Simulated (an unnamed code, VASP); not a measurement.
Two plane-wave programs on InSe

```
In Se
1.0
     4.05000    0.00000    0.00000
    -2.02500    3.50740    0.00000
     0.00000    0.00000   16.93000
In Se
4 4
Direct
  0.33333 0.66667 0.15700
  0.66667 0.33333 0.65700
  0.33333 0.66667 0.34300
  0.66667 0.33333 0.84300
  0.33333 0.66667 0.60200
  0.66667 0.33333 0.10200
  0.33333 0.66667 0.89800
  0.66667 0.33333 0.39800
```

Alike in both runs: task relaxation of cell and atoms; functional r2SCAN; k mesh 6 × 6 × 1; occupations gaussian, width 0.1 eV; no spin polarisation.

```csv
,VASP,unnamed code
version,VASP 6.6.1,unnamed code
potentials or method,"VASP PAW PBE potentials, release 64 (In_d, Se)","scalar-relativistic, plane waves, PAW"
plane-wave cutoff (eV),600,500
valence electrons in the cell,76,116
```

|  | VASP | unnamed code | unnamed code less VASP |
| --- | --- | --- | --- |
| gap on the k mesh at the Fermi level, each at its own relaxed structure (eV) | 0.89 | 0.99 | +0.100 |
| relaxed volume (Å³/atom) | 30.47 | 31.01 | +0.541 |
| relaxed length of the cell vector where the two differ most in proportion (Å) | 17.254 | 17.537 | +0.2829 |

VASP's potentials were made for PBE, not for r2SCAN. VASP's potentials hold 76 valence electrons a cell and the unnamed code's 116, so a difference there can come from the potentials and not from the codes.

Run times:

|  | VASP | unnamed code |
| --- | --- | --- |
| wall time | not given | 148 s |
| run on | 1 core | 1 thread |
| processor | AMD EPYC 9R45 (Zen 5) | Arm Neoverse V1 |
| launch command | `mpirun -np 1 vasp_std > vasp.out` | `dft run input.yaml --threads 1 --pin off --max-ram 3072MiB --backend cpu --events-out ev --progress --plain --runs-dir out` |

Each run was timed once on a host shared with other jobs, which can slow it. The unnamed code's time covers its whole relaxation, of 7 steps. The unnamed code was a development build.
